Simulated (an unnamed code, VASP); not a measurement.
**Hf in VASP and in the unnamed code**

File INCAR:

```
PREC = Accurate ; ENCUT = 600
EDIFF = 1E-6 ; ISMEAR = 0
SIGMA = 0.1 ; LREAL = F
LASPH = T ; NELM = 80
ALGO = Normal ; ISIF = 3
LWAVE = F ; LCHARG = F
GGA = PE ; IBRION = 2
NSW = 100 ; EDIFFG = -0.01
```

The input KPOINTS:

```
Automatic mesh
0
Gamma
  22 22 22
```

POSCAR

```
Hf
1.0
   -1.7736366888      1.7736366888      1.7736366888
    1.7736366888     -1.7736366888      1.7736366888
    1.7736366888      1.7736366888     -1.7736366888
Hf
1
Direct
    0.0000000000      0.0000000000      0.0000000000
```

Input for the unnamed code:

```yaml
crystal:
  lattice:
    - [-1.7736366888, 1.7736366888, 1.7736366888]
    - [1.7736366888, -1.7736366888, 1.7736366888]
    - [1.7736366888, 1.7736366888, -1.7736366888]
  atoms:
    - { symbol: Hf, position: [0.0, 0.0, 0.0] }
basis:
  ecutwfc: 420
kpoints:
  mp_grid: { grid: [22, 22, 22] }
hamiltonian:
  xc: pbe
scf:
  occupations: { method: gaussian, width: 0.1 }
output:
  forces: true
  stress: true
  eigenvalues: true
  write_density: true
  write_potential: true
  elf: true
  volumetric_format: npy
relax:
  adjacent_minimum: "off"
  f_tol: 0.01
  max_steps: 80
  cell: { stress_tol: 0.05 }
```

Alike in both runs: task relaxation of cell and atoms; functional PBE; k mesh 22 × 22 × 22; occupations gaussian, width 0.1 eV; no spin polarisation.

```csv
,VASP,unnamed code
version,VASP 6.6.1,unnamed code
potentials or method,"VASP PAW PBE potentials, release 64 (Hf_pv)","scalar-relativistic, plane waves, PAW"
plane-wave cutoff (eV),600,420
valence electrons in the cell,10,26
```

|  | VASP | unnamed code | unnamed code less VASP |
| --- | --- | --- | --- |
| gap on the k mesh at the Fermi level, each at its own relaxed structure (eV) | none | none | - |
| relaxed volume (Å³/atom) | 22.20 | 22.27 | +0.076 |
| relaxed length of the cell vector where the two differ most in proportion (Å) | 3.066 | 3.070 | +0.0035 |

A gap of «none» marks a metal or a gap that the smearing closes. VASP's potentials hold 10 valence electrons a cell and the unnamed code's 26, so a difference there can come from the potentials and not from the codes.

Neither program's run includes spin-orbit coupling.

Cost of the runs:

|  | VASP | unnamed code |
| --- | --- | --- |
| wall time | not given | 57 s |
| run on | 1 core | 1 thread |
| processor | Intel Xeon Platinum 8259CL (Skylake/Cascade Lake) | Arm Neoverse N1 |
| launch command | `mpirun -np 1 vasp_std > vasp.out` | `dft run input.yaml --threads 1 --pin off --max-ram 2560MiB --backend cpu --events-out ev --progress --plain --runs-dir out` |

Each run was timed once on a shared host, so it is rough. The unnamed code's time covers its whole relaxation, of 4 steps. The unnamed code was a development build. These times show the scale of the cost.
